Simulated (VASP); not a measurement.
# Al17GaN18 (a cell with a defect) in VASP: a series of runs

Al17GaN18 (a cell with a defect) is run at these levels: PBE; tasks: relaxation of the atoms, single point.

All numbers are computed with VASP 6.6.1; they aren't measurements. Logs are shortened: lines on timing, memory, paths and dates and some standing lists are left out, and cuts for length are marked.

## (1) The cell of the first run

The cell holds a defect, 36 atoms: a = 7.387 Å, b = 7.387 Å, c = 7.387 Å, α = 78.93°, β = 78.93°, γ = 78.93°.

## (2) Relaxation of the atoms, PBE

Input file INCAR:

```
SYSTEM = Al17GaN18
  PREC = Accurate
  ENCUT = 520
  EDIFF = 1E-7
  ISMEAR = 0
  SIGMA = 0.02
  LREAL = Auto
  LASPH = .TRUE.
  NELM = 100
  ALGO = Normal
  ISIF = 2
  LWAVE = .FALSE.
  LCHARG = .FALSE.
  GGA = PE
  IBRION = 2
  NSW = 60
  EDIFFG = -0.03
  KPAR = 2
  NCORE = 2
```

Input file KPOINTS:

```
Automatic mesh
0
Gamma
  2 2 2
  0.5 0.5 0.5
```

Input file POSCAR:

```
Al17GaN18
1.0
   -4.6953054928     -2.7108358902      5.0180193525
    4.6953054928     -2.7108358902      5.0180193525
    0.0000000000      5.4216717804      5.0180193525
Ga Al N
1 17 18
Direct
    0.6108560929      0.6108560929      0.2775227596
    0.6108560929      0.2775227596      0.6108560929
    0.2775227596      0.9441894262      0.2775227596
    0.9441894262      0.2775227596      0.2775227596
    0.2775227596      0.6108560929      0.6108560929
    0.6108560929      0.9441894262      0.9441894262
    0.2775227596      0.2775227596      0.9441894262
    0.9441894262      0.9441894262      0.6108560929
    0.9441894262      0.6108560929      0.9441894262
    0.8886338707      0.5553005373      0.5553005373
    0.8886338707      0.2219672040      0.8886338707
    0.5553005373      0.8886338707      0.5553005373
    0.2219672040      0.2219672040      0.5553005373
    0.5553005373      0.5553005373      0.8886338707
    0.8886338707      0.8886338707      0.2219672040
    0.5553005373      0.2219672040      0.2219672040
    0.2219672040      0.8886338707      0.8886338707
    0.2219672040      0.5553005373      0.2219672040
    0.7380327960      0.7380327960      0.4046994627
    0.7380327960      0.4046994627      0.7380327960
    0.4046994627      0.0713661293      0.4046994627
    0.0713661293      0.4046994627      0.4046994627
    0.4046994627      0.7380327960      0.7380327960
    0.7380327960      0.0713661293      0.0713661293
    0.4046994627      0.4046994627      0.0713661293
    0.0713661293      0.0713661293      0.7380327960
    0.0713661293      0.7380327960      0.0713661293
    0.6824772404      0.3491439071      0.3491439071
    0.6824772404      0.0158105738      0.6824772404
    0.3491439071      0.6824772404      0.3491439071
    0.0158105738      0.0158105738      0.3491439071
    0.3491439071      0.3491439071      0.6824772404
    0.6824772404      0.6824772404      0.0158105738
    0.3491439071      0.0158105738      0.0158105738
    0.0158105738      0.6824772404      0.6824772404
    0.0158105738      0.3491439071      0.0158105738
```

Potentials or basis: VASP PAW PBE potentials, release 64 (Ga_d, Al, N).

The run is started by

```sh
$ cat potpaw_PBE.64/Ga_d/POTCAR potpaw_PBE.64/Al/POTCAR potpaw_PBE.64/N/POTCAR > POTCAR
$ mpirun -np 4 vasp_std > vasp.out
```

OUTCAR:

```text
SYSTEM = Al17GaN18
   PREC = Accurate
   ENCUT = 520
   EDIFF = 1E-7
   ISMEAR = 0
   LREAL = Auto
   LASPH = .TRUE.
   NELM = 100
   ISIF = 2
   GGA = PE
   IBRION = 2
   NSW = 60
   EDIFFG = -0.03

 ion  position               nearest neighbor table
   1  0.611  0.611  0.278-  28 1.90  30 1.90  33 1.90  19 1.91  10 3.09  12 3.09  15 3.09  16 3.09
                            18 3.09  14 3.09   3 3.13   4 3.13   2 3.13   5 3.13   6 3.13   9 3.13
   2  0.611  0.278  0.611-  29 1.90  32 1.90  28 1.90  20 1.91  14 3.09  10 3.09  11 3.09  13 3.09
                            12 3.09  16 3.09   5 3.13   4 3.13   7 3.13   1 3.13   8 3.13   6 3.13
   3  0.278  0.944  0.278-  30 1.90  31 1.90  34 1.90  21 1.91  12 3.09  13 3.09  16 3.09  15 3.09
                            17 3.09  18 3.09   1 3.13   5 3.13   6 3.13   8 3.13   4 3.13   7 3.13
   4  0.944  0.278  0.278-  28 1.90  31 1.90  36 1.90  22 1.91  10 3.09  13 3.09  18 3.09  15 3.09
                            11 3.09  16 3.09   1 3.13   2 3.13   8 3.13   9 3.13   3 3.13   7 3.13
   5  0.278  0.611  0.611-  35 1.90  32 1.90  30 1.90  23 1.91  14 3.09  12 3.09  17 3.09  13 3.09
                            10 3.09  18 3.09   2 3.13   3 3.13   7 3.13   1 3.13   8 3.13   9 3.13
   6  0.611  0.944  0.944-  33 1.90  29 1.90  34 1.90  24 1.91  17 3.09  14 3.09  12 3.09  16 3.09
                            15 3.09  11 3.09   9 3.13   8 3.13   7 3.13   1 3.13   2 3.13   3 3.13
   7  0.278  0.278  0.944-  32 1.90  34 1.90  36 1.90  25 1.91  14 3.09  16 3.09  18 3.09  17 3.09
                            11 3.09  13 3.09   2 3.13   5 3.13   6 3.13   9 3.13   4 3.13   3 3.13
   8  0.944  0.944  0.611-  29 1.90  35 1.90  31 1.90  26 1.91  15 3.09  12 3.09  10 3.09  13 3.09
                            11 3.09  17 3.09   6 3.13   9 3.13   2 3.13   5 3.13   4 3.13   3 3.13
   9  0.944  0.611  0.944-  33 1.90  35 1.90  36 1.90  27 1.91  11 3.09  14 3.09  10 3.09  18 3.09
[... 23 lines left out ...]
  23  0.405  0.738  0.738-  14 1.90  12 1.90  17 1.90   5 1.91
  24  0.738  0.071  0.071-  15 1.90  11 1.90  16 1.90   6 1.91
[... 10 lines left out ...]
  35  0.016  0.682  0.682-   5 1.90   8 1.90   9 1.90  10 1.91
  36  0.016  0.349  0.016-   7 1.90   4 1.90   9 1.90  11 1.91

  LATTYP: Found a trigonal (rhomboedric) cell.
 ALAT       =     7.3874923429
 COS(alpha) =     0.1920888226

  Lattice vectors:

 A1 = (  -4.6953054928,  -2.7108358902,   5.0180193525)
 A2 = (   4.6953054928,  -2.7108358902,   5.0180193525)
 A3 = (   0.0000000000,   5.4216717804,   5.0180193525)

Analysis of symmetry for initial positions (statically):
=====================================================================
 Subroutine PRICEL returns:
 Original cell was already a primitive cell.

 Routine SETGRP: Setting up the symmetry group for a
 trigonal (rhombohedral) supercell.

 Subroutine GETGRP returns: Found  6 space group operations
 (whereof  2 operations were pure point group operations)
 out of a pool of 12 trial point group operations.

The static configuration has the point symmetry C_1h.
 The point group associated with its full space group is C_3v.

[... 183 lines left out ...]
   GGA     = PE    functional components
   LHFCALC =     F    Hartree Fock is set to
   AEXX    =    0.0000 exact exchange contribution
   IVDW    =     0    specifies the selected vdW correction
   LEPSILON=     F    determine dielectric tensor
   LRPA    =     F    only Hartree local field effects (RPA)
 conjugate gradient relaxation of ions
 non-spin polarized calculation
 Gauss-broadening in eV      SIGMA  =   0.02
  energy-cutoff  :      520.00
  volume of cell :      383.22
 maximum number of plane-waves:     10309
 NGX is ok and might be reduce to    54

--------------------------------------- Ionic step        1  -------------------------------------------

 number of electron     154.0000000 magnetization

 Free energy of the ion-electron system (eV)
  ---------------------------------------------------
  ext. energy  EPLUGINS =         0.00000000
  ---------------------------------------------------
  free energy    TOTEN  =      -265.12367624 eV

  energy without entropy =     -265.12367624  energy(sigma->0) =     -265.12367624

------------------------ aborting loop because EDIFF is reached ----------------------------------------

  FORCE on cell =-STRESS in cart. coord.  units (eV):
  Direction    XX          YY          ZZ          XY          YZ          ZX
  --------------------------------------------------------------------------------------
  -------------------------------------------------------------------------------------
  Total        2.0178883      2.0178883      2.7528303      0.0000000      0.0000000      0.0000000
  in kB        8.4363974      8.4363974     11.5090468      0.0000000      0.0000000      0.0000000
  external PRESSURE =       9.4606139 kB  Pullay stress =       0.0000000 kB
[... 477 lines left out ...]
--------------------------------------- Ionic step        8  -------------------------------------------

 number of electron     153.9999999 magnetization

 Free energy of the ion-electron system (eV)
  ---------------------------------------------------
  ext. energy  EPLUGINS =         0.00000000
  ---------------------------------------------------
  free energy    TOTEN  =      -265.24221761 eV

  energy without entropy =     -265.24221761  energy(sigma->0) =     -265.24221761

 E-fermi :   5.9065     XC(G=0): -10.8951

 val. band max:        5.7484794461   @ k =  -0.2500   0.2500   0.2500
 cond. band min:      10.8383862826   @ k =   0.2500   0.2500   0.2500
 fundamental gap:      5.0899068365
 Fermi energy:         5.9064602223

 k-point     1 :       0.2500    0.2500    0.2500
  band No.  band energies     occupation
      1      -8.9530      2.00000
      2      -8.0638      2.00000
      3      -8.0638      2.00000
      4      -7.9989      2.00000
      5      -7.7963      2.00000
      6      -7.6501      2.00000
[... 81 lines left out ...]
     88      12.0795      0.00000
     89      12.0795      0.00000

 k-point     2 :      -0.2500    0.2500    0.2500
  band No.  band energies     occupation
      1      -8.8236      2.00000
      2      -8.2937      2.00000
      3      -8.1210      2.00000
      4      -8.0820      2.00000
      5      -7.8623      2.00000
      6      -7.7332      2.00000
[... 81 lines left out ...]
     88      12.4691      0.00000
     89      12.4738      0.00000
 [bands above 89 left out]

------------------------ aborting loop because EDIFF is reached ----------------------------------------

  FORCE on cell =-STRESS in cart. coord.  units (eV):
  Direction    XX          YY          ZZ          XY          YZ          ZX
  --------------------------------------------------------------------------------------
  -------------------------------------------------------------------------------------
  Total        1.7480820      1.7480820      2.6975790      0.0000000      0.0000000      0.0000000
  in kB        7.3083902      7.3083902     11.2780518      0.0000000      0.0000000      0.0000000
  external PRESSURE =       8.6316108 kB  Pullay stress =       0.0000000 kB
[... 51 lines left out ...]
  FREE ENERGIE OF THE ION-ELECTRON SYSTEM (eV)
  ---------------------------------------------------
  free  energy   TOTEN  =      -265.2422176128 eV

  energy  without entropy=     -265.2422176128  energy(sigma->0) =     -265.24221761

 reached required accuracy - stopping structural energy minimisation
```

It took 3.4 min on 4 MPI ranks of Intel Xeon Platinum 8488C (Sapphire Rapids), shared host; peak memory 0.31 GiB.

Results:

```
Free energy                  : -265.2422 eV
Energy gained by relaxing    : 3.3 meV/atom
Ionic steps                  : 8
Pressure after relaxing      : 0.9 GPa
Largest force after relaxing : 0.020 eV/Å
Band gap on the k mesh       : 5.09 eV
```

Forces in eV/Å, atoms in the order of the input:
```
Ga   0.000  0.000  0.020
Al   0.001 -0.005 -0.003
Al  -0.005  0.001 -0.003
Al   0.005  0.001 -0.003
Al  -0.001 -0.005 -0.003
Al  -0.003  0.004 -0.003
Al   0.000  0.000  0.005
Al   0.000  0.000 -0.004
Al   0.003  0.004 -0.003
Al   0.005 -0.003  0.011
Al  -0.004 -0.002 -0.005
Al  -0.005 -0.003  0.011
Al   0.000  0.004 -0.005
Al   0.000  0.009 -0.007
Al   0.000  0.006  0.011
Al   0.008 -0.005 -0.007
Al   0.004 -0.002 -0.005
Al  -0.008 -0.005 -0.007
N    0.000  0.000  0.009
N    0.002 -0.006  0.004
N   -0.006  0.001  0.004
N    0.006  0.001  0.004
N   -0.002 -0.006  0.004
N   -0.004  0.004  0.004
N    0.000  0.000 -0.007
N    0.000  0.000  0.005
N    0.004  0.004  0.004
N    0.010 -0.006 -0.013
N    0.006  0.003  0.006
N   -0.010 -0.006 -0.013
N    0.000 -0.007  0.006
N    0.000 -0.006 -0.004
N    0.000  0.012 -0.013
N   -0.005  0.003 -0.004
N   -0.006  0.003  0.006
N    0.005  0.003 -0.004
```

Stress tensor (GPa, compression positive):
```
0.73 0.00 0.00
0.00 0.73 0.00
0.00 0.00 1.13
```

Step by step:
```
step  energy change (eV)  largest force (eV/Å)  pressure (GPa)
   1              0.0000                1.1510            0.95
   2             -0.1011                0.2834            0.89
   3             -0.1039                0.2438            0.88
   4             -0.1158                0.1138            0.87
   5             -0.1169                0.0608            0.87
   6             -0.1182                0.0414            0.87
   7             -0.1182                0.0369            0.86
   8             -0.1185                0.0204            0.86
```

Final structure:
```
Ga Al N
1.0
    -4.69531   -2.71084    5.01802
     4.69531   -2.71084    5.01802
     0.00000    5.42167    5.01802
Ga Al N
1 17 18
Direct
  0.61120 0.61120 0.27786
  0.61086 0.27681 0.61175
  0.27681 0.94509 0.27753
  0.94509 0.27681 0.27753
  0.27681 0.61086 0.61175
  0.61086 0.94509 0.94348
  0.27745 0.27745 0.94412
  0.94403 0.94403 0.61070
  0.94509 0.61086 0.94348
  0.88981 0.55495 0.55647
  0.88853 0.22187 0.88853
  0.55495 0.88981 0.55647
  0.22187 0.22187 0.55519
  0.55501 0.55501 0.88738
  0.88981 0.88981 0.22161
  0.55501 0.22071 0.22168
  0.22187 0.88853 0.88853
  0.22071 0.55501 0.22168
  0.74201 0.74201 0.40868
  0.73810 0.40434 0.73762
  0.40434 0.07095 0.40477
  0.07095 0.40434 0.40477
  0.40434 0.73810 0.73762
  0.73810 0.07095 0.07101
  0.40471 0.40471 0.07138
  0.07134 0.07134 0.73800
  0.07095 0.73810 0.07101
  0.68418 0.34197 0.35084
  0.68248 0.01625 0.68292
  0.34197 0.68418 0.35084
  0.01625 0.01625 0.34915
  0.34915 0.34915 0.68247
  0.68418 0.68418 0.00864
  0.34915 0.01580 0.01581
  0.01625 0.68248 0.68292
  0.01580 0.34915 0.01581
```

[end of part 1 of 2]
